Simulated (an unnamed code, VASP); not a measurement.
# One calculation of Ti, two programs

```
Ti
1.0
     0.00000    2.06045    1.99955
     2.06045    0.00000    1.99955
     2.06045    2.06045    0.00000
Ti
1
Direct
  0.00000 0.00000 0.00000
```

Change from the starting cell: strain +0.015 along x and y, -0.015 along z, atoms carried along.

Alike in both runs: task single point; functional r2SCAN; k mesh 20 × 20 × 20; occupations gaussian, width 0.15 eV; no spin polarisation.

|  | VASP | unnamed code |
| --- | --- | --- |
| version | VASP 6.6.1 | unnamed code |
| potentials or method | VASP PAW PBE potentials, release 64 (Ti_sv) | scalar-relativistic, plane waves, PAW |
| plane-wave cutoff (eV) | 520 | 500 |
| valence electrons in the cell | 12 | 12 |

|  | VASP | unnamed code | unnamed code less VASP |
| --- | --- | --- | --- |
| gap on the k mesh at the Fermi level (eV) | none | none | - |
| pressure (GPa) | 3.0 | 2.6 | -0.42 |
| traceless stress, the component that is largest in VASP (GPa) | 0.68 | 0.67 | -0.007 |

VASP's potentials were made for PBE, not for r2SCAN. A gap of «none» marks a metal or a gap that the smearing closes. With one functional, cell and mesh, what is left measures potentials, basis and numerics.

Cost of the runs:

- unnamed code: 12 s of wall time on 1 thread of an Arm Neoverse V2, started by `dft run input.yaml --threads 1 --pin off --max-ram 2560MiB --backend cpu --events-out ev --progress --plain --runs-dir out`.

Each time is that of a single run on a shared host, so it is rough. A run may also have computed things that aren't shown. The unnamed code was a development build.
